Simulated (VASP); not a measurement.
# PdS2 in VASP: single point with PBE+D3(BJ)

Aim: the single point of PdS2 with PBE+D3(BJ).

Everything below comes from runs of VASP 6.6.1. Logs are shortened: lines on timing, memory, paths and dates and some standing lists are left out, and cuts for length are marked.

### Step 1. The cell of the first run

The cell holds a slab with vacuum, 3 atoms: a = 3.510 Å, b = 3.510 Å, c = 22.514 Å, α = 90.00°, β = 90.00°, γ = 120.00°.

### Step 2. Single point, PBE+D3(BJ)

The input, INCAR:

```
SYSTEM = PdS2
PREC     = Accurate       ! precision mode
ENCUT    = 400            ! plane-wave cutoff, eV
EDIFF    = 1E-6           ! SCF threshold, eV
ISMEAR   = 0              ! smearing method
SIGMA    = 0.05           ! smearing width, eV
LREAL    = .FALSE.        ! projectors in reciprocal space
LASPH    = .TRUE.         ! aspherical terms in the spheres
NELM     = 120            ! most SCF steps
ALGO     = Normal         ! electronic algorithm
ISIF     = 2              ! what is computed and relaxed
LWAVE    = .FALSE.        ! write WAVECAR
LCHARG   = .FALSE.        ! write CHGCAR
LDIPOL   = .TRUE.       
IDIPOL   = 3            
DIPOL    = 0.5 0.5 0.500
GGA      = PE             ! functional
IVDW     = 12             ! dispersion correction
NBANDS   = 18             ! bands
GGA_COMPAT= .FALSE.      
NELMDL   = -8
```

The input, KPOINTS:

```
regular mesh
0
G
  36 36 1
  0 0 0
```

The input, POSCAR:

```
PdS2
1.0
    3.5101612371      0.0000000000      0.0000000000
   -1.7550806186      3.0398888027      0.0000000000
    0.0000000000      0.0000000000     22.5141061412
Pd S
1 2
Direct
    0.0000000000      0.0000000000      0.4999997431
    0.3333333333      0.6666666667      0.5558340208
    0.6666666667      0.3333333333      0.4441659792
```

Potentials or basis: VASP PAW PBE potentials, release 64 (Pd, S).

On the command line:

```sh
cat potpaw_PBE.64/Pd/POTCAR potpaw_PBE.64/S/POTCAR > POTCAR
mpirun -np 1 vasp_std > vasp.out
```

OUTCAR:

```text
SYSTEM = PdS2
   PREC = Accurate
   ENCUT = 400
   EDIFF = 1E-6
   ISMEAR = 0
   LREAL = .FALSE.
   LASPH = .TRUE.
   NELM = 120
   ISIF = 2
   GGA = PE
   IVDW = 12
   NELMDL = -8
 IVDW          = 12

 ion  position               nearest neighbor table
   1  0.000  0.000  0.500-   3 2.38   3 2.38   3 2.38   2 2.38   2 2.38   2 2.38
   2  0.333  0.667  0.556-   1 2.38   1 2.38   1 2.38
   3  0.667  0.333  0.444-   1 2.38   1 2.38   1 2.38

  LATTYP: Found a hexagonal cell.
 ALAT       =     3.5101612371
 C/A-ratio  =     6.4139806181

  Lattice vectors:

 A1 = (   3.5101612371,   0.0000000000,   0.0000000000)
 A2 = (  -1.7550806186,   3.0398888027,   0.0000000000)
 A3 = (   0.0000000000,   0.0000000000,  22.5141061412)

Analysis of symmetry for initial positions (statically):
=====================================================================
 Subroutine PRICEL returns:
 Original cell was already a primitive cell.

 Routine SETGRP: Setting up the symmetry group for a
 hexagonal supercell.

 Subroutine GETGRP returns: Found 12 space group operations
 (whereof 12 operations were pure point group operations)
 out of a pool of 24 trial point group operations.

The static configuration has the point symmetry D_3d.

Analysis of symmetry for dynamics (positions and initial velocities):
=====================================================================
 Subroutine PRICEL returns:
 Original cell was already a primitive cell.

 Routine SETGRP: Setting up the symmetry group for a
 hexagonal supercell.

 Subroutine GETGRP returns: Found 12 space group operations
 (whereof 12 operations were pure point group operations)
 out of a pool of 24 trial point group operations.

The dynamic configuration has the point symmetry D_3d.

 Subroutine INISYM returns: Found 12 space group operations
 (whereof 12 operations are pure point group operations),
 and found     1 'primitive' translations

----------------------------------------------------------------------------------------

                                     Primitive cell

  volume of cell :     240.2368

  direct lattice vectors                    reciprocal lattice vectors
     3.510161237  0.000000000  0.000000000     0.284887198  0.164479701  0.000000000
    -1.755080619  3.039888803  0.000000000     0.000000000  0.328959401  0.000000000
     0.000000000  0.000000000 22.514106141     0.000000000  0.000000000  0.044416598

  length of vectors
     3.510161237  3.510161237 22.514106141     0.328959401  0.328959401  0.044416598

  position of ions in fractional coordinates (direct lattice)
     0.000000000  0.000000000  0.499999743
     0.333333333  0.666666667  0.555834021
     0.666666667  0.333333333  0.444165979

  ion indices of the primitive-cell ions
   primitive index   ion index
                 1           1
                 2           2
                 3           3

----------------------------------------------------------------------------------------

 KPOINTS: regular mesh

Automatic generation of k-mesh.
 Grid dimensions read from file:
 generate k-points for:   36   36    1

 Generating k-lattice:

  Cartesian coordinates                     Fractional coordinates (reciprocal lattice)
     0.007913533  0.004568881  0.000000000     0.027777778  0.000000000  0.000000000
     0.000000000  0.009137761  0.000000000     0.000000000  0.027777778  0.000000000
     0.000000000  0.000000000  0.044416598     0.000000000  0.000000000  1.000000000

  Length of vectors
     0.009137761  0.009137761  0.044416598

  Shift w.r.t. Gamma in fractional coordinates (k-lattice)
     0.000000000  0.000000000  0.000000000

 Subroutine IBZKPT returns following result:
 ===========================================

 Found    127 irreducible k-points:

 Following reciprocal coordinates:
            Coordinates               Weight
  0.000000  0.000000  0.000000      1.000000
  0.027778  0.000000  0.000000      6.000000
  0.055556  0.000000  0.000000      6.000000
  0.083333  0.000000  0.000000      6.000000
  0.111111  0.000000  0.000000      6.000000
  0.138889 -0.000000  0.000000      6.000000
[... 16 lines left out ...]
  0.111111  0.027778  0.000000     12.000000
  0.138889  0.027778  0.000000     12.000000
 [... further k-points ...]
   k-points           NKPTS =    127   k-points in BZ     NKDIM =    127   number of bands    NBANDS=     18
   number of dos      NEDOS =    301   number of ions     NIONS =      3
   total plane-waves  NPLWV =  86400
   dimension x,y,z NGX =    24 NGY =   24 NGZ =  150
   dimension x,y,z NGXF=    48 NGYF=   48 NGZF=  300
   ions per type =               1   2
   NGX,Y,Z   is equivalent  to a cutoff of  11.37, 11.37, 11.08 a.u.
   NGXF,Y,Z  is equivalent  to a cutoff of  22.73, 22.73, 22.15 a.u.
 SYSTEM =  PdS2
   PREC   = accura    normal or accurate (medium, high low for compatibility)
   ISTART =      0    job   : 0-new  1-cont  2-samecut
   ICHARG =      2    charge: 1-file 2-atom 10-const
   ISPIN  =      1    spin polarized calculation?
   LNONCOLLINEAR =      F non collinear calculations
   LSORBIT =      F    spin-orbit coupling
   LASPH  =      T    aspherical Exc in radial PAW
   ENCUT  =  400.0 eV  29.40 Ry    5.42 a.u.   5.72  5.72 36.71*2*pi/ulx,y,z
   NELM   =    120;   NELMIN=  2; NELMDL= -8     # of ELM steps
   EDIFF  = 0.1E-05   stopping-criterion for ELM
   LREAL  =      F    real-space projection
   EDIFFG = 0.1E-04   stopping-criterion for IOM
   NSW    =      0    number of steps for IOM
   IBRION =     -1    ionic relax: 0-MD 1-quasi-New 2-CG
   NFREE  =      0    steps in history (QN), initial steepest desc. (CG)
   ISIF   =      2    stress and relaxation
   ISYM   =      2    0-nonsym 1-usesym 2-fastsym
   POTIM  = 0.5000    time-step for ionic-motion
   TEBEG  =    0.0;   TEEND  =   0.0 temperature during run
   PSTRESS=    0.0 pullay stress
   NELECT =      22.0000    total number of electrons
   NUPDOWN=      -1.0000    fix difference up-down
   EMIN   =  10.00;   EMAX   =-10.00  energy-range for DOS
   EFERMI =   0.00;   METHOD = LEGACY
   ISMEAR =     0;   SIGMA  =   0.05  broadening in eV -4-tet -1-fermi 0-gaus
   EFERMI_NEDOS =   21; number of points for ismear=-14 and -15
   IALGO  =     38    algorithm
   IMIX   =      4    mixing-type and parameters
     AMIX     =   0.40;   BMIX     =  1.00
     AMIX_MAG =   1.60;   BMIX_MAG =  1.00
  volume/ion in A,a.u.               =      80.08       540.40
  Fermi-wavevector in a.u.,A,eV,Ry     =   0.737909  1.394445  7.408496  0.544509
  Thomas-Fermi vector in A             =   1.831704
   LORBIT       =      0    0 simple, 1 ext, 2 COOP (PROOUT), +10 PAW based schemes
   GGA     = PE    functional components
   LHFCALC =     F    Hartree Fock is set to
   AEXX    =    0.0000 exact exchange contribution
   IVDW    =    12    specifies the selected vdW correction
   LEPSILON=     F    determine dielectric tensor
   LRPA    =     F    only Hartree local field effects (RPA)
 non-spin polarized calculation
 Gauss-broadening in eV      SIGMA  =   0.05
  energy-cutoff  :      400.00
  volume of cell :      240.24
 maximum number of plane-waves:      4396
 NGX is ok and might be reduce to    24
   NGX = 11   NGY = 11   NGZ = 73

 number of electron      21.9999990 magnetization

 dipolmoment           0.000000      0.000000      0.000034 electrons x Angstroem

 Free energy of the ion-electron system (eV)
  ---------------------------------------------------
  ext. energy  EPLUGINS =         0.00000000
  ---------------------------------------------------
  free energy    TOTEN  =       -13.97789892 eV

  energy without entropy =      -13.97789892  energy(sigma->0) =      -13.97789892

 E-fermi :  -3.2981     XC(G=0):  -2.9301

 val. band max:       -3.5697227424   @ k =   0.0278   0.0000   0.0000
 cond. band min:      -2.3536516942   @ k =   0.2222  -0.0000   0.0000
 fundamental gap:      1.2160710483
 Fermi energy:        -3.2980897181

 k-point     1 :       0.0000    0.0000    0.0000
  band No.  band energies     occupation
      1     -17.1473      2.00000
      2     -15.3634      2.00000
      3      -8.7598      2.00000
      4      -8.7598      2.00000
      5      -8.6131      2.00000
      6      -6.6146      2.00000
[... 10 lines left out ...]
     17       2.9091      0.00000
     18       3.6455      0.00000

 k-point     2 :       0.0278    0.0000    0.0000
  band No.  band energies     occupation
      1     -17.1386      2.00000
      2     -15.3637      2.00000
      3      -8.7611      2.00000
      4      -8.7546      2.00000
      5      -8.6044      2.00000
      6      -6.6239      2.00000
[... 10 lines left out ...]
     17       2.9560      0.00000
     18       3.6588      0.00000

 k-point     3 :       0.0556    0.0000    0.0000
  band No.  band energies     occupation
      1     -17.1128      2.00000
      2     -15.3646      2.00000
      3      -8.7649      2.00000
      4      -8.7394      2.00000
      5      -8.5785      2.00000
      6      -6.6526      2.00000
[... 10 lines left out ...]
     17       3.0881      0.00000
     18       3.6988      0.00000

 k-point     4 :       0.0833    0.0000    0.0000
  band No.  band energies     occupation
      1     -17.0701      2.00000
      2     -15.3661      2.00000
      3      -8.7701      2.00000
      4      -8.7147      2.00000
      5      -8.5355      2.00000
      6      -6.7018      2.00000
[... 10 lines left out ...]
     17       3.2812      0.00000
     18       3.7652      0.00000

 k-point     5 :       0.1111    0.0000    0.0000
  band No.  band energies     occupation
      1     -17.0113      2.00000
      2     -15.3682      2.00000
      3      -8.7748      2.00000
      4      -8.6815      2.00000
      5      -8.4759      2.00000
      6      -6.7736      2.00000
[... 10 lines left out ...]
     17       3.5003      0.00000
     18       3.8545      0.00000

 k-point     6 :       0.1389   -0.0000    0.0000
  band No.  band energies     occupation
      1     -16.9371      2.00000
      2     -15.3712      2.00000
      3      -8.7770      2.00000
      4      -8.6414      2.00000
      5      -8.4008      2.00000
      6      -6.8705      2.00000
[... 307 lines left out ...]
 k-point    21 :       0.0556    0.0278    0.0000
  band No.  band energies     occupation
      1     -17.0871      2.00000
      2     -15.3654      2.00000
      3      -8.7678      2.00000
      4      -8.7249      2.00000
      5      -8.5526      2.00000
      6      -6.6793      2.00000
[... 10 lines left out ...]
     17       3.2091      0.00000
     18       3.7391      0.00000

 k-point    22 :       0.0833    0.0278    0.0000
  band No.  band energies     occupation
      1     -17.0364      2.00000
      2     -15.3673      2.00000
      3      -8.7725      2.00000
      4      -8.6963      2.00000
      5      -8.5013      2.00000
      6      -6.7373      2.00000
[... 10 lines left out ...]
     17       3.4174      0.00000
     18       3.8194      0.00000

 k-point    23 :       0.1111    0.0278    0.0000
  band No.  band energies     occupation
      1     -16.9699      2.00000
      2     -15.3698      2.00000
      3      -8.7756      2.00000
      4      -8.6599      2.00000
      5      -8.4341      2.00000
      6      -6.8192      2.00000
[... 10 lines left out ...]
     17       3.6342      0.00000
     18       3.9189      0.00000

 k-point    24 :       0.1389    0.0278    0.0000
  band No.  band energies     occupation
      1     -16.8886      2.00000
      2     -15.3732      2.00000
      3      -8.7751      2.00000
      4      -8.6176      2.00000
      5      -8.3521      2.00000
      6      -6.9273      2.00000
[... 10 lines left out ...]
     17       3.8285      0.00000
     18       4.0057      0.00000

 [... further k-points ...]

------------------------ aborting loop because EDIFF is reached ----------------------------------------

 vacuum level on the upper side and lower side of the slab       (xc-potential included)        -0.013        -0.013

 Edisp (eV)   -0.79012

 E8    (eV) :    -0.3337

  FORCE on cell =-STRESS in cart. coord.  units (eV):
  Direction    XX          YY          ZZ          XY          YZ          ZX
  --------------------------------------------------------------------------------------
  -------------------------------------------------------------------------------------
  Total      -0.10849    -0.10849    -0.08858     0.00000     0.00000    -0.00000
  in kB      -0.72351    -0.72351    -0.59072     0.00000     0.00000    -0.00000
  external pressure =       -0.68 kB  Pullay stress =        0.00 kB

 VOLUME and BASIS-vectors are now :
 -----------------------------------------------------------------------------
  energy-cutoff  :      400.00
  volume of cell :      240.24
      direct lattice vectors                 reciprocal lattice vectors
     3.510161237  0.000000000  0.000000000     0.284887198  0.164479701  0.000000000
    -1.755080619  3.039888803  0.000000000     0.000000000  0.328959401  0.000000000
     0.000000000  0.000000000 22.514106141     0.000000000  0.000000000  0.044416598

 POSITION                                       TOTAL-FORCE (eV/Angst)
 -----------------------------------------------------------------------------------
      0.00000      0.00000     11.25705         0.000000      0.000000      0.000000
     -0.00000      2.02659     12.51411        -0.000000     -0.000000     -0.009721
      1.75508      1.01330     10.00000         0.000000      0.000000      0.009721
 -----------------------------------------------------------------------------------
    total drift:                                0.000000      0.000000      0.004847

  FREE ENERGIE OF THE ION-ELECTRON SYSTEM (eV)
  ---------------------------------------------------
  free  energy   TOTEN  =       -14.7680207663 eV

  energy  without entropy=      -14.7680207663  energy(sigma->0) =      -14.76802077

 vacuum level on the upper side and lower side of the slab         2.676         2.675
```

Run time: 18 min. Hardware: 1 thread of Oxide Virtual Turin-like, shared host; peak memory 0.49 GiB.

What came out:

```yaml
Free_energy: -14.7680 eV
Largest_force: 0.010 eV/Å
Band_gap_on_the_k_mesh: 1.22 eV (least direct gap 1.46 eV)
Dispersion_energy_per_atom: -0.263 eV
```

Forces on the atoms (eV/Å):
```
Pd   0.000  0.000  0.000
S    0.000  0.000 -0.010
S    0.000  0.000  0.010
```
